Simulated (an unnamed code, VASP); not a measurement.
**Mg3BiSb in VASP and in the unnamed code**

File INCAR:

```
SYSTEM = Mg3BiSb
PREC     = Accurate       ! precision mode
ENCUT    = 600            ! plane-wave cutoff, eV
EDIFF    = 1E-6           ! SCF threshold, eV
ISMEAR   = 0              ! smearing method
SIGMA    = 0.1            ! smearing width, eV
LREAL    = .False.        ! projectors in reciprocal space
LASPH    = .True.         ! aspherical terms in the spheres
NELM     = 80             ! most SCF steps
ALGO     = Normal         ! electronic algorithm
ISIF     = 3              ! what is computed and relaxed
LWAVE    = .False.        ! write WAVECAR
LCHARG   = .False.        ! write CHGCAR
GGA      = PE             ! functional
IBRION   = 2              ! ionic algorithm
NSW      = 90             ! ionic steps
EDIFFG   = -0.04          ! ionic threshold
```

The input KPOINTS:

```
Automatic mesh
0
Gamma
  4 4 4
  0 0 0
```

POSCAR

```
Mg3BiSb
1.0
    5.0279198063      0.0000000000      0.0000000000
    0.0000000000      5.0279198063      0.0000000000
    0.0000000000      0.0000000000      5.0909263202
Mg Sb Bi
3 1 1
Direct
    0.5000000000      0.5000000000      0.9750000000
    0.0000000000      0.5000000000      0.4850000000
    0.5000000000      0.0000000000      0.4850000000
    0.5000000000      0.5000000000      0.5150000000
    0.0000000000      0.0000000000      0.0000000000
```

Input for the unnamed code:

```yaml
crystal:
  lattice:
    - [5.0279198063, 0.0, 0.0]
    - [0.0, 5.0279198063, 0.0]
    - [0.0, 0.0, 5.0909263202]
  atoms:
    - { symbol: Mg, position: [0.5, 0.5, 0.975] }
    - { symbol: Mg, position: [0.0, 0.5, 0.485] }
    - { symbol: Mg, position: [0.5, 0.0, 0.485] }
    - { symbol: Sb, position: [0.5, 0.5, 0.515] }
    - { symbol: Bi, position: [0.0, 0.0, 0.0] }
basis:
  ecutwfc: 420
kpoints:
  mp_grid: { grid: [4, 4, 4] }
hamiltonian:
  xc: pbe
scf:
  occupations: { method: gaussian, width: 0.1 }
  lower_state_search: "off"
output:
  forces: true
  stress: true
  eigenvalues: true
relax:
  adjacent_minimum: "off"
  f_tol: 0.04
  max_steps: 70
  cell: { stress_tol: 0.4 }
```

Alike in both runs: task relaxation of cell and atoms; functional PBE; k mesh 4 × 4 × 4; occupations gaussian, width 0.1 eV; no spin polarisation.

```csv
,VASP,unnamed code
version,VASP 6.6.1,unnamed code
potentials or method,"VASP PAW PBE potentials, release 64 (Mg, Sb, Bi_d)","scalar-relativistic, plane waves, PAW"
plane-wave cutoff (eV),600,420
valence electrons in the cell,26,60
```

The unnamed code gave:

- gap on the k mesh at the Fermi level, each at its own relaxed structure (eV): none
- relaxed volume (Å³/atom): 29.81
- relaxed length of the cell vector where the two differ most in proportion (Å): 6.953

**Question.** What did VASP give for the same quantities?

**Answer.** gap on the k mesh at the Fermi level, each at its own relaxed structure (eV): none; relaxed volume (Å³/atom): 29.63; relaxed length of the cell vector where the two differ most in proportion (Å): 6.903.

A gap of «none» marks a metal or a gap that the smearing closes. VASP's potentials hold 26 valence electrons a cell and the unnamed code's 60, so a difference there can come from the potentials and not from the codes.

Neither program's run includes spin-orbit coupling. Noted on VASP's run: the volume moved by over 15 %.

How long it took:

- unnamed code: 115 s of wall time on 1 thread of an Arm Neoverse V2, started by `dft run input.yaml --threads 1 --pin off --max-ram 2560MiB --backend cpu --events-out ev --progress --plain --runs-dir out`.

Each run was timed once on a shared host, so it is rough. The unnamed code's time covers its whole relaxation, of 16 steps. The unnamed code was a development build. These times show the scale of the cost.
